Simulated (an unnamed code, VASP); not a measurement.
InP3 in VASP and in the unnamed code

```
In P
1.0
     3.79196    2.18929    3.41177
    -3.79196    2.18929    3.41177
     0.00000   -4.37857    3.41177
In P
2 6
Direct
  0.27063 0.27063 0.27063
  0.72937 0.72937 0.72937
  0.80043 0.24407 0.80043
  0.80043 0.80043 0.24407
  0.24407 0.80043 0.80043
  0.19957 0.75593 0.19957
  0.75593 0.19957 0.19957
  0.19957 0.19957 0.75593
```

Alike in both runs: functional r2SCAN; k mesh 6 × 6 × 6; occupations fermi-dirac, width 0.1 eV; no spin polarisation.

The unnamed code relaxed the structure, and its values are those at the end. VASP's run is a single point on that final structure, the one shown.

|  | VASP | unnamed code |
| --- | --- | --- |
| version | VASP 6.6.1 | unnamed code |
| potentials or method | VASP PAW PBE potentials, release 64 (In_d, P) | PAW plane waves |
| plane-wave cutoff (eV) | 520 | 500 |
| valence electrons in the cell | 56 | 56 |

The unnamed code gave:

```
pressure (GPa)                     : -2.2
rms of the force components (eV/Å) : 0.005
```

Problem. What did VASP give for the same quantities?

Solution. Pressure (GPa): -2.6; rms of the force components (eV/Å): 0.048.

VASP's potentials were made for PBE, not for r2SCAN. With one functional, cell and mesh, what is left measures potentials, basis and numerics. The unnamed code's warnings: stress scf threshold loose.

Time and hardware:

- unnamed code: 46 s of wall time on 2 threads of an Intel Xeon Platinum 8375C (Ice Lake), started by `dft run input.yaml --threads 2 --pin off --max-ram 5632MiB --backend cpu --events-out ev --progress --plain --runs-dir out`.

Each run was timed once on a host shared with other jobs, which can slow it. The unnamed code's time covers its whole relaxation, of 4 steps. The unnamed code was a development build. These times show the scale of the cost.
